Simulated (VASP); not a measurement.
A run of VASP 6.6.1:

The input INCAR:

```
ALGO = Normal ; EDIFF = 1E-7
EDIFFG = -0.01 ; ENCUT = 500
GGA_COMPAT = False ; IBRION = 2
ISIF = 3 ; ISMEAR = 0
LASPH = True ; LCHARG = False
LREAL = False ; LWAVE = False
NELM = 120 ; NELMIN = 4
NSW = 80 ; PREC = Accurate
SIGMA = 0.05
```

File KPOINTS:

```
k-points
0
Gamma
  8 8 7
```

The input POSCAR:

```
HfB2
1.0
    3.1500000000      0.0000000000      0.0000000000
   -1.5750000000      2.7279800219      0.0000000000
    0.0000000000      0.0000000000      3.4650000000
Hf B
1 2
Direct
    0.0000000000      0.0000000000      0.0000000000
    0.3333333333      0.6666666667      0.5000000000
    0.6666666667      0.3333333333      0.5000000000
```

Potentials or basis: VASP PAW LDA potentials, release 64 (Hf_pv, B).

Launch:

```sh
$ cat potpaw_LDA.64/Hf_pv/POTCAR potpaw_LDA.64/B/POTCAR > POTCAR
$ mpirun -np 1 vasp_std > vasp.out
```

Hardware: 1 thread of Intel Xeon 8481C, with other jobs on the host.

Task: Estimate the wall time of this run.

Result: It took 38 s on 1 thread of Intel Xeon 8481C, on a shared host, peak memory 0.15 GiB. Counts: scf iterations 36, k points 40, ion steps 4.
